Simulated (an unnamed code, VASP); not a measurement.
WSe2 in VASP and in the unnamed code

```
W Se
1.0
     3.27900    0.00000    0.00000
    -1.63950    2.83969    0.00000
     0.00000    0.00000   12.92662
W Se
2 4
Direct
  0.33333 0.66667 0.25000
  0.66667 0.33333 0.75000
  0.33333 0.66667 0.62100
  0.66667 0.33333 0.12100
  0.33333 0.66667 0.87900
  0.66667 0.33333 0.37900
```

Change from the starting cell: volume scaled by 0.99, PAW files.

Alike in both runs: task electric field gradients; functional PBEsol; k mesh 11 × 11 × 3; occupations fermi-dirac, width 0.08 eV; no spin polarisation.

|  | VASP | unnamed code |
| --- | --- | --- |
| version | VASP 6.6.1 | unnamed code |
| potentials or method | VASP PAW PBE potentials, release 64 (W_sv, Se) | PAW with the unnamed code's default frozen-core files, scalar-relativistic |
| plane-wave cutoff (eV) | 520 | 420 |
| valence electrons in the cell | 52 | 92 |

```tsv
	VASP	unnamed code	unnamed code less VASP
pressure (GPa)	0.6	0.2	-0.43
traceless stress, the component that is largest in VASP (GPa)	0.99	0.89	-0.100
rms of the force components (eV/Å)	0.046	0.017	-0.0287
size of Vzz on the site where it differs most (V/Å²)	154.3	171.0	+16.73
```

VASP's potentials were made for PBE, not for PBEsol. Atom by atom the forces differ by 0.029 eV/Å (rms over components). With one functional, cell and mesh, what is left measures potentials, basis and numerics. VASP's potentials hold 52 valence electrons a cell and the unnamed code's 92, so a difference there can come from the potentials and not from the codes.

Neither program's run includes spin-orbit coupling.

How long it took:

- unnamed code: 6.1 s of wall time on 2 threads of an Intel Xeon Platinum 8488C (Sapphire Rapids), started by `dft run input.yaml --threads 2 --pin off --max-ram 8192MiB --backend cpu --events-out ev --progress --plain --runs-dir out`.

Each run was timed once on a shared host, so it is rough. A time includes anything else that the run computed. The unnamed code was a development build. These times show the scale of the cost.
